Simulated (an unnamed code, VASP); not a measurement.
# Ti8SiO16 in VASP and in the unnamed code

```
Ti O Si
1.0
    -4.59220   -4.59220    0.00000
     4.59220   -4.59220    0.00000
     0.00000    0.00000    5.91480
Ti O Si
8 16 1
Direct
  0.51042 0.51867 0.02171
  0.03255 0.47780 0.25472
  0.51040 0.51892 0.48781
  0.95029 0.52039 0.75470
  0.98925 0.98168 0.02177
  0.46716 0.02260 0.25473
  0.98927 0.98144 0.48774
  0.54936 0.97999 0.75471
  0.20219 0.44996 0.96537
  0.00106 0.18996 0.25503
  0.80318 0.50789 0.02704
  0.04103 0.78030 0.25452
  0.20216 0.45009 0.54411
  0.99065 0.19549 0.75467
  0.80315 0.50822 0.48241
  0.99936 0.79670 0.75487
  0.69646 0.99257 0.02703
  0.45873 0.72007 0.25452
  0.29749 0.05041 0.96537
  0.49863 0.31046 0.25503
  0.69649 0.99225 0.48243
  0.50006 0.70377 0.75487
  0.29751 0.05028 0.54411
  0.50903 0.30491 0.75468
  0.24983 0.25018 0.75466
```

Alike in both runs: functional PBE; dispersion D3(BJ); k mesh 2 × 2 × 2; occupations fermi-dirac, width 0.05 eV; no spin polarisation.

The unnamed code relaxed the structure, and its values are those at the end. VASP's run is a single point on that final structure, the one shown.

|  | VASP | unnamed code |
| --- | --- | --- |
| version | VASP 6.6.1 | unnamed code |
| potentials or method | VASP PAW PBE potentials, release 64 (Ti_sv, O, Si), cutoff 520 eV | scalar-relativistic, plane waves, PAW |
| valence electrons in the cell | 196 | 196 |

```tsv
	VASP	unnamed code	unnamed code less VASP
rms of the force components (eV/Å)	0.022	0.005	-0.0167
```

The k mesh is coarse, so the values compare programs but aren't converged.

Run times:

|  | VASP | unnamed code |
| --- | --- | --- |
| wall time | not given | 270 s |
| run on | 1 core | 2 threads |
| processor | AMD EPYC 7R13 (Zen 3) | Arm Neoverse N1 |
| launch command | `mpirun -np 1 vasp_std > vasp.out` | `dft run input.yaml --threads 2 --pin off --max-ram 5120MiB --backend cpu --events-out ev --progress --plain --runs-dir out` |

Each run was timed once on a host shared with other jobs, which can slow it. The unnamed code's time covers its whole relaxation, of 21 steps. The unnamed code was a development build. These times show the scale of the cost.
